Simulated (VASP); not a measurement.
Runs of VASP 6.6.1 on Cu. The structure is that of space group I4/mmm (No. 139), or close to it. The cells are those of the table. 

```tsv
cell	gap on the mesh (eV)	pressure (GPa)
a = 2.397, b = 2.397, c = 2.909 Å, angles 52.6, 52.6, 74.7°, 1 atom	none	20.1
a = 2.415, b = 2.415, c = 2.536 Å, angles 58.3, 58.3, 63.3°, 1 atom	none	(a)
a = 2.570, b = 2.570, c = 2.435 Å, angles 61.7, 61.7, 56.5°, 1 atom	none	(b)
a = 2.483, b = 2.483, c = 2.608 Å, angles 58.3, 58.3, 63.3°, 1 atom	none	1.1
a = 2.393, b = 2.393, c = 2.625 Å, angles 56.7, 56.7, 66.5°, 1 atom	none	18.8
```

Alike in all rows: task single point; level PBEsol; potentials or basis VASP PAW PBE potentials, release 64 (Cu); no spin polarisation; k mesh 24 × 24 × 24; cutoff (eV) 520; smearing gaussian 0.15 eV.

Q: Estimate the missing entries.

A: (a) 18.4; (b) 1.3.

Caveats: the PAW data sets were made with another functional, which shifts forces and pressure a little; the cell stands under pressure (at least some runs); the stress differs along the axes, from 17 to 27 GPa (at least some runs); the stress differs along the axes, from -5 to 4 GPa (at least some runs).

A gap of «none» marks levels without a gap at the run's occupations.

Run times: 5 timed runs behind this (PBEsol single point) took 2.9 to 3.7 min of wall time each (median 3.3 min), on one MPI rank of Intel Xeon 8259CL. Launch command: `mpirun -np 1 vasp_std > vasp.out`. The hosts were shared with other jobs.
